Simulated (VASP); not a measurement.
Wanted: the native input for a VASP 6.6.1 run.

```yaml
Task: single point
Functional: PBE
Potentials_or_basis: VASP PAW PBE potentials, release 64 (F, I, Li_sv)
Cutoff: 520 eV
k_mesh: 6 × 6 × 6
Occupations: gaussian, width 0.01 eV
Spin: no spin polarisation
Dipole_correction: no
Further_INCAR_settings: ALGO = Normal; EDIFF = 1e-06; NBANDS = 18
```

The structure of Li2IF lies in POSCAR:

```
Li2IF
1.0
    1.9227320208      1.1100898498      5.9378748026
   -1.9227320208      1.1100898498      5.9378748026
    0.0000000000     -2.2201796996      5.9378748026
F I Li
1 1 2
Direct
    1.0000000000      0.0000000000      0.0000000000
    0.5000000000      0.5000000000      0.5000000000
    0.2712904828      0.2712904828      0.2712904828
    0.7287095172      0.7287095172      0.7287095172
```

These files were run (other wordings do the same):

INCAR

```
SYSTEM = Li2IF
ALGO = Normal ; EDIFF = 1E-6
ENCUT = 520 ; GGA = PE
ISIF = 2 ; ISMEAR = 0
LASPH = .TRUE. ; LCHARG = .FALSE.
LREAL = .FALSE. ; LWAVE = .FALSE.
NBANDS = 18 ; NELM = 80
PREC = Accurate ; SIGMA = 0.01
```

KPOINTS

```
k-points
0
G
  6 6 6
  0 0 0
```

Potentials or basis: VASP PAW PBE potentials, release 64 (F, I, Li_sv).

Command:

```sh
$ cat potpaw_PBE.64/F/POTCAR potpaw_PBE.64/I/POTCAR potpaw_PBE.64/Li_sv/POTCAR > POTCAR
$ mpirun -np 1 vasp_std > vasp.out
```

Results of the run:

```json
{"Largest force": "0.065 eV/Å", "Band gap on the k mesh": "2.03 eV"}
```

Caveat: spin-orbit coupling is left out, which moves the levels of the heavy elements.

Wall time 81 s on 1 thread of Intel Xeon 8481C, with other jobs on the host, peak memory 0.33 GiB.
